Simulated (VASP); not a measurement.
Hf3Si2O: relaxation of cell and atoms with PBE

Hf3Si2O:

```
CELL_PARAMETERS angstrom
6.45174 0.00000 0.00000
-3.22587 5.58737 0.00000
0.00000 0.00000 3.71796
ATOMIC_POSITIONS crystal
Hf 0.50000 0.00000 0.50000
Hf 0.00000 0.50000 0.50000
Hf 0.50000 0.50000 0.50000
Si 0.33333 0.66667 0.00000
Si 0.66667 0.33333 0.00000
O 0.00000 0.00000 0.00000
```

The cell was generated, and may not be a known phase.

```json
{"Program": "VASP 6.6.1", "Task": "relaxation of cell and atoms", "Functional": "PBE", "Potentials or basis": "VASP PAW PBE potentials, release 64 (Hf_pv, Si, O)", "Cutoff": "600 eV", "k mesh": "6 × 6 × 10", "Occupations": "gaussian, width 0.1 eV", "Spin": "no spin polarisation", "Dipole correction": "no", "Further INCAR settings": "ALGO = Normal; EDIFF = 1e-06; IBRION = 2; EDIFFG = -0.01; NSW = 100; ISIF = 3"}
```

```yaml
Relaxed_volume: 22.27 Å³/atom
Relaxed_cell: a = 6.446 Å, b = 6.446 Å, c = 3.714 Å, α = 90.00°, β = 90.00°, γ = 120.00°
Space_group_after_relaxing_to_0.1_Å: P6/mmm (No. 191)
Energy_gained_by_relaxing: 0.1 meV/atom
Ionic_steps: 3
Pressure_after_relaxing: 0.0 GPa
Band_gap_on_the_k_mesh: zero (bands 22 and 23 overlap by 0.82 eV)
```

Step by step:
| step | energy change (eV) | largest force (eV/Å) | pressure (GPa) | volume (Å³) |
| --- | --- | --- | --- | --- |
| 1 | 0.0000 | 0.0000 | -0.30 | 134.03 |
| 2 | 0.0000 | 0.0000 | 0.27 | 133.23 |
| 3 | -0.0004 | 0.0000 | 0.00 | 133.62 |

Final structure:
```
Hf Si O
1.0
     6.44562    0.00000    0.00000
    -3.22281    5.58207    0.00000
     0.00000    0.00000    3.71375
Hf Si O
3 2 1
Cartesian
  3.2228 0.0000 1.8569
  -1.6114 2.7910 1.8569
  1.6114 2.7910 1.8569
  0.0000 3.7214 3.7137
  3.2228 1.8607 0.0000
  0.0000 0.0000 0.0000
```

Levels at points of the mesh, in eV from the Fermi level:
| k point | band 18 | band 19 | band 20 | band 21 | band 22 | band 23 | band 24 | band 25 | band 26 |
| --- | --- | --- | --- | --- | --- | --- | --- | --- | --- |
| (0.00, 0.00, 0.00) | -1.58 | -0.58 | -0.49 | -0.49 | -0.32 | 0.89 | 0.89 | 1.16 | 1.16 |
| (0.50, 0.00, 0.00) | -1.03 | -0.98 | -0.93 | -0.79 | -0.36 | 0.09 | 0.97 | 1.44 | 1.51 |
| (0.00, 0.00, 0.50) | -1.06 | -1.06 | -0.79 | -0.79 | -0.35 | -0.35 | 1.03 | 1.88 | 1.88 |
| (0.50, 0.00, 0.50) | -1.39 | -1.33 | -0.33 | -0.30 | -0.01 | 0.35 | 0.90 | 1.14 | 1.67 |

It took 5.2 min on 1 thread of Intel(R) Xeon(R) 6975P-C (Granite Rapids), on a shared host, peak memory 0.41 GiB.

Caveat: spin-orbit coupling is left out, which moves the levels of the heavy elements.
